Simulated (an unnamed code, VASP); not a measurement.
**Os: VASP beside the unnamed code**

```
Os
1.0
     2.73410    0.00000    0.00000
    -1.36705    2.36780    0.00000
     0.00000    0.00000    4.31970
Os
2
Direct
  0.33333 0.66667 0.22685
  0.66667 0.33333 0.75000
```

Alike in both runs: task single point; functional PBEsol; k mesh 18 × 18 × 12; occupations gaussian, width 0.15 eV; no spin polarisation.

|  | VASP | unnamed code |
| --- | --- | --- |
| version | VASP 6.6.1 | unnamed code |
| potentials or method | VASP PAW PBE potentials, release 64 (Os) | scalar-relativistic, plane waves, PAW |
| plane-wave cutoff (eV) | 520 | 420 |
| valence electrons in the cell | 16 | 32 |

VASP gave:

| Item | Value |
| --- | --- |
| gap on the k mesh at the Fermi level (eV) | none |
| pressure (GPa) | 0.1 |
| traceless stress, the component that is largest in VASP (GPa) | 2.23 |
| rms of the force components (eV/Å) | 1.003 |

Task: Estimate the unnamed code's values.

Result: gap on the k mesh at the Fermi level (eV): none; pressure (GPa): -0.3; traceless stress, the component that is largest in VASP (GPa): 2.28; rms of the force components (eV/Å): 1.005.

VASP's potentials were made for PBE, not for PBEsol. Atom by atom the forces differ by 0.002 eV/Å (rms over components). A gap of «none» marks a metal or a gap that the smearing closes. VASP's potentials hold 16 valence electrons a cell and the unnamed code's 32, so a difference there can come from the potentials and not from the codes.

Spin-orbit coupling is off throughout.

How long it took:

|  | VASP | unnamed code |
| --- | --- | --- |
| wall time | not given | 13 s |
| run on | 1 core | 1 thread |
| processor | virtual AMD Turin | Arm Neoverse V1 |
| launch command | `mpirun -np 1 vasp_std > vasp.out` | `dft run input.yaml --threads 1 --pin off --max-ram 2560MiB --backend cpu --events-out ev --progress --plain --runs-dir out` |

Each time is that of a single run on a host shared with other jobs, which can slow it. A time includes anything else that the run computed. The unnamed code was a development build.
